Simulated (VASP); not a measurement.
# MoS2 in VASP: single point with PBEsol+D4

Aim: the single point of MoS2 with PBEsol+D4.

Program: VASP 6.6.1. These are calculated values, not measurements. Logs are shortened: lines on timing, memory, paths and dates and some standing lists are left out, and cuts for length are marked.

## (1) The cell of the first run

The cell holds a slab with vacuum, 3 atoms: a = 3.125 Å, b = 3.125 Å, c = 25.157 Å, α = 90.00°, β = 90.00°, γ = 120.00°.

## (2) Single point, PBEsol+D4

Contents of INCAR:

```
PREC = Accurate
ENCUT = 400
EDIFF = 1E-6
ISMEAR = 0
SIGMA = 0.04
LREAL = False
LASPH = True
NELM = 120
ALGO = Normal
ISIF = 2
LWAVE = False
LCHARG = False
LDIPOL = True
IDIPOL = 3
DIPOL = 0.5 0.5 0.643
GGA = PS
IVDW = 13
NBANDS = 20
GGA_COMPAT = False
NELMDL = -8
```

Contents of KPOINTS:

```
Automatic mesh
0
Gamma
  12 12 1
```

Contents of POSCAR:

```
MoS2
1.0
    3.1251722879      0.0000000000      0.0000000000
   -1.5625861439      2.7064785925      0.0000000000
    0.0000000000      0.0000000000     25.1567271202
S Mo
2 1
Direct
    0.6666666667      0.3333333333      0.5808277860
    0.6666666667      0.3333333333      0.7058860616
    0.0000000000      1.0000000000      0.6437538842
```

Potentials or basis: VASP PAW PBE potentials, release 64 (S, Mo_sv).

Run with:

```
$ cat potpaw_PBE.64/S/POTCAR potpaw_PBE.64/Mo_sv/POTCAR > POTCAR
$ mpirun -np 1 vasp_std > vasp.out
```

OUTCAR:

```text
PREC = Accurate
   ENCUT = 400
   EDIFF = 1E-6
   ISMEAR = 0
   LREAL = False
   LASPH = True
   NELM = 120
   ISIF = 2
   GGA = PS
   IVDW = 13
   NELMDL = -8

 ion  position               nearest neighbor table
   1  0.667  0.333  0.581-   3 2.40   3 2.40   3 2.40
   2  0.667  0.333  0.706-   3 2.39   3 2.39   3 2.39
   3  0.000  0.000  0.644-   2 2.39   2 2.39   2 2.39   1 2.40   1 2.40   1 2.40

  LATTYP: Found a hexagonal cell.
 ALAT       =     3.1251722879
 C/A-ratio  =     8.0497088809

  Lattice vectors:

 A1 = (   3.1251722879,   0.0000000000,   0.0000000000)
 A2 = (  -1.5625861439,   2.7064785925,   0.0000000000)
 A3 = (   0.0000000000,   0.0000000000,  25.1567271202)

Analysis of symmetry for initial positions (statically):
=====================================================================
 Subroutine PRICEL returns:
 Original cell was already a primitive cell.

 Routine SETGRP: Setting up the symmetry group for a
 hexagonal supercell.

 Subroutine GETGRP returns: Found  6 space group operations
 (whereof  6 operations were pure point group operations)
 out of a pool of 24 trial point group operations.

The static configuration has the point symmetry C_3v.

Analysis of symmetry for dynamics (positions and initial velocities):
=====================================================================
 Subroutine PRICEL returns:
 Original cell was already a primitive cell.

 Routine SETGRP: Setting up the symmetry group for a
 hexagonal supercell.

 Subroutine GETGRP returns: Found  6 space group operations
 (whereof  6 operations were pure point group operations)
 out of a pool of 24 trial point group operations.

The dynamic configuration has the point symmetry C_3v.

 Subroutine INISYM returns: Found  6 space group operations
 (whereof  6 operations are pure point group operations),
 and found     1 'primitive' translations

----------------------------------------------------------------------------------------

                                     Primitive cell

  volume of cell :     212.7809

  direct lattice vectors                    reciprocal lattice vectors
     3.125172288  0.000000000  0.000000000     0.319982359  0.184741901  0.000000000
    -1.562586144  2.706478592  0.000000000     0.000000000  0.369483802  0.000000000
     0.000000000  0.000000000 25.156727120     0.000000000  0.000000000  0.039750799

  length of vectors
     3.125172288  3.125172288 25.156727120     0.369483802  0.369483802  0.039750799

  position of ions in fractional coordinates (direct lattice)
     0.666666667  0.333333333  0.580827786
     0.666666667  0.333333333  0.705886062
     0.000000000  0.000000000  0.643753884

  ion indices of the primitive-cell ions
   primitive index   ion index
                 1           1
                 2           2
                 3           3

----------------------------------------------------------------------------------------

 KPOINTS: Automatic mesh

Automatic generation of k-mesh.
 Grid dimensions read from file:
 generate k-points for:   12   12    1

 Generating k-lattice:

  Cartesian coordinates                     Fractional coordinates (reciprocal lattice)
     0.026665197  0.015395158  0.000000000     0.083333333 -0.000000000  0.000000000
     0.000000000  0.030790317  0.000000000     0.000000000  0.083333333  0.000000000
     0.000000000  0.000000000  0.039750799     0.000000000  0.000000000  1.000000000

  Length of vectors
     0.030790317  0.030790317  0.039750799

  Shift w.r.t. Gamma in fractional coordinates (k-lattice)
     0.000000000  0.000000000  0.000000000

 Subroutine IBZKPT returns following result:
 ===========================================

 Found     19 irreducible k-points:

 Following reciprocal coordinates:
            Coordinates               Weight
  0.000000  0.000000  0.000000      1.000000
  0.083333  0.000000  0.000000      6.000000
  0.166667  0.000000  0.000000      6.000000
  0.250000  0.000000  0.000000      6.000000
  0.333333 -0.000000  0.000000      6.000000
  0.416667  0.000000  0.000000      6.000000
[... 11 lines left out ...]
  0.333333  0.250000  0.000000     12.000000
  0.333333  0.333333  0.000000      2.000000
   k-points           NKPTS =     19   k-points in BZ     NKDIM =     19   number of bands    NBANDS=     20
   number of dos      NEDOS =    301   number of ions     NIONS =      3
   total plane-waves  NPLWV =  67200
   dimension x,y,z NGX =    20 NGY =   20 NGZ =  168
   dimension x,y,z NGXF=    40 NGYF=   40 NGZF=  336
   ions per type =               2   1
   NGX,Y,Z   is equivalent  to a cutoff of  10.64, 10.64, 11.10 a.u.
   NGXF,Y,Z  is equivalent  to a cutoff of  21.28, 21.28, 22.20 a.u.
 SYSTEM =  unknown system
   PREC   = accura    normal or accurate (medium, high low for compatibility)
   ISTART =      0    job   : 0-new  1-cont  2-samecut
   ICHARG =      2    charge: 1-file 2-atom 10-const
   ISPIN  =      1    spin polarized calculation?
   LNONCOLLINEAR =      F non collinear calculations
   LSORBIT =      F    spin-orbit coupling
   LASPH  =      T    aspherical Exc in radial PAW
   ENCUT  =  400.0 eV  29.40 Ry    5.42 a.u.   5.10  5.10 41.02*2*pi/ulx,y,z
   NELM   =    120;   NELMIN=  2; NELMDL= -8     # of ELM steps
   EDIFF  = 0.1E-05   stopping-criterion for ELM
   LREAL  =      F    real-space projection
   EDIFFG = 0.1E-04   stopping-criterion for IOM
   NSW    =      0    number of steps for IOM
   IBRION =     -1    ionic relax: 0-MD 1-quasi-New 2-CG
   NFREE  =      0    steps in history (QN), initial steepest desc. (CG)
   ISIF   =      2    stress and relaxation
   ISYM   =      2    0-nonsym 1-usesym 2-fastsym
   POTIM  = 0.5000    time-step for ionic-motion
   TEBEG  =    0.0;   TEEND  =   0.0 temperature during run
   PSTRESS=    0.0 pullay stress
   NELECT =      26.0000    total number of electrons
   NUPDOWN=      -1.0000    fix difference up-down
   EMIN   =  10.00;   EMAX   =-10.00  energy-range for DOS
   EFERMI =   0.00;   METHOD = LEGACY
   ISMEAR =     0;   SIGMA  =   0.04  broadening in eV -4-tet -1-fermi 0-gaus
   EFERMI_NEDOS =   21; number of points for ismear=-14 and -15
   IALGO  =     38    algorithm
   IMIX   =      4    mixing-type and parameters
     AMIX     =   0.40;   BMIX     =  1.00
     AMIX_MAG =   1.60;   BMIX_MAG =  1.00
  volume/ion in A,a.u.               =      70.93       478.64
  Fermi-wavevector in a.u.,A,eV,Ry     =   0.812372  1.535161  8.979145  0.659949
  Thomas-Fermi vector in A             =   1.921903
   LORBIT       =      0    0 simple, 1 ext, 2 COOP (PROOUT), +10 PAW based schemes
   GGA     = PS    functional components
   LHFCALC =     F    Hartree Fock is set to
   AEXX    =    0.0000 exact exchange contribution
   IVDW    =    13    specifies the selected vdW correction
   LEPSILON=     F    determine dielectric tensor
   LRPA    =     F    only Hartree local field effects (RPA)
 non-spin polarized calculation
 Gauss-broadening in eV      SIGMA  =   0.04
  energy-cutoff  :      400.00
  volume of cell :      212.78
 maximum number of plane-waves:      3891
   NGX = 11   NGY = 11   NGZ = 83

 dipolmoment           0.000000      0.000000     -0.000484 electrons x Angstroem

 number of electron      26.0000003 magnetization

 dipolmoment           0.000000      0.000000      0.000715 electrons x Angstroem

 Free energy of the ion-electron system (eV)
  ---------------------------------------------------
  ext. energy  EPLUGINS =         0.00000000
  ---------------------------------------------------
  free energy    TOTEN  =       -23.41735297 eV

  energy without entropy =      -23.41735297  energy(sigma->0) =      -23.41735297

 E-fermi :  -2.4039     XC(G=0):  -3.1165

 val. band max:       -2.7141894737   @ k =   0.3333   0.3333   0.0000
 cond. band min:      -0.8263900101   @ k =   0.3333   0.3333   0.0000
 fundamental gap:      1.8877994636
 Fermi energy:        -2.4038942796

 k-point     1 :       0.0000    0.0000    0.0000
  band No.  band energies     occupation
      1     -63.4142      2.00000
      2     -37.6372      2.00000
      3     -37.3505      2.00000
      4     -37.3505      2.00000
      5     -16.9669      2.00000
      6     -15.6459      2.00000
[... 12 lines left out ...]
     19       2.8969      0.00000
     20       3.3395      0.00000

 k-point     2 :       0.0833    0.0000    0.0000
  band No.  band energies     occupation
      1     -63.4110      2.00000
      2     -37.6311      2.00000
      3     -37.3815      2.00000
      4     -37.3575      2.00000
      5     -16.8553      2.00000
      6     -15.5984      2.00000
[... 12 lines left out ...]
     19       3.0386      0.00000
     20       3.5011      0.00000

 k-point     3 :       0.1667    0.0000    0.0000
  band No.  band energies     occupation
      1     -63.4022      2.00000
      2     -37.6143      2.00000
      3     -37.4660      2.00000
      4     -37.3767      2.00000
      5     -16.5369      2.00000
      6     -15.4630      2.00000
[... 12 lines left out ...]
     19       3.4521      0.00000
     20       3.9299      0.00000

 k-point     4 :       0.2500    0.0000    0.0000
  band No.  band energies     occupation
      1     -63.3901      2.00000
      2     -37.5913      2.00000
      3     -37.5799      2.00000
      4     -37.4028      2.00000
      5     -16.0629      2.00000
      6     -15.2631      2.00000
[... 314 lines left out ...]
 k-point    18 :       0.3333    0.2500    0.0000
  band No.  band energies     occupation
      1     -63.3615      2.00000
      2     -37.7241      2.00000
      3     -37.5865      2.00000
      4     -37.5365      2.00000
      5     -14.6813      2.00000
      6     -14.6370      2.00000
[... 12 lines left out ...]
     19       5.5692      0.00000
     20       6.6526      0.00000

 k-point    19 :       0.3333    0.3333    0.0000
  band No.  band energies     occupation
      1     -63.3599      2.00000
      2     -37.6896      2.00000
      3     -37.6400      2.00000
      4     -37.5334      2.00000
      5     -14.6145      2.00000
      6     -14.5651      2.00000
[... 12 lines left out ...]
     19       4.8608      0.00000
     20       6.9451      0.00000

------------------------ aborting loop because EDIFF is reached ----------------------------------------

 vacuum level on the upper side and lower side of the slab       (xc-potential included)        -0.003        -0.018

  DFT-D4 for vdW energy calculation

  Edisp (eV):   -0.51331

  FORCE on cell =-STRESS in cart. coord.  units (eV):
  Direction    XX          YY          ZZ          XY          YZ          ZX
  --------------------------------------------------------------------------------------
  -------------------------------------------------------------------------------------
  Total      -0.33483    -0.33483    -0.81560    -0.00000     0.00000    -0.00000
  in kB      -2.52118    -2.52118    -6.14122    -0.00000     0.00000    -0.00000
  external pressure =       -3.73 kB  Pullay stress =        0.00 kB

 VOLUME and BASIS-vectors are now :
 -----------------------------------------------------------------------------
  energy-cutoff  :      400.00
  volume of cell :      212.78
      direct lattice vectors                 reciprocal lattice vectors
     3.125172288  0.000000000  0.000000000     0.319982359  0.184741901  0.000000000
    -1.562586144  2.706478592  0.000000000     0.000000000  0.369483802  0.000000000
     0.000000000  0.000000000 25.156727120     0.000000000  0.000000000  0.039750799

 POSITION                                       TOTAL-FORCE (eV/Angst)
 -----------------------------------------------------------------------------------
      1.56259      0.90216     14.61173        -0.000000      0.000000      0.380037
      1.56259      0.90216     17.75778         0.000000     -0.000000     -0.069681
      0.00000      0.00000     16.19474        -0.000000      0.000000     -0.310355
 -----------------------------------------------------------------------------------
    total drift:                                0.000000     -0.000000     -0.000602

  FREE ENERGIE OF THE ION-ELECTRON SYSTEM (eV)
  ---------------------------------------------------
  free  energy   TOTEN  =       -23.9306644745 eV

  energy  without entropy=      -23.9306644745  energy(sigma->0) =      -23.93066447

 vacuum level on the upper side and lower side of the slab         3.179         3.163
```

Wall time 90 s (1 thread of Intel Xeon Platinum 8259CL at 2.50GHz (Skylake/Cascade Lake), shared host); peak memory 0.26 GiB.

Results:

| Item | Value |
| --- | --- |
| Free energy | -23.9307 eV |
| Largest force | 0.380 eV/Å |
| Band gap on the k mesh | 1.89 eV |
| Dispersion energy per atom | -0.171 eV |

Forces in eV/Å, atoms in the order of the input:
```
S    0.000  0.000  0.380
S    0.000  0.000 -0.070
Mo   0.000  0.000 -0.310
```

Levels at points of the mesh, in eV from the valence-band top:
```
           k point  band 10  band 11  band 12  band 13  band 14  band 15  band 16  band 17
(0.00, 0.00, 0.00)    -1.96    -1.39    -1.39    -0.19     2.91     2.91     3.16     3.16
(0.50, 0.00, 0.00)    -3.16    -2.02    -0.83    -0.68     2.47     2.94     3.93     4.45
```

Caveat: the PAW data sets were made with another functional, which shifts forces and pressure a little.
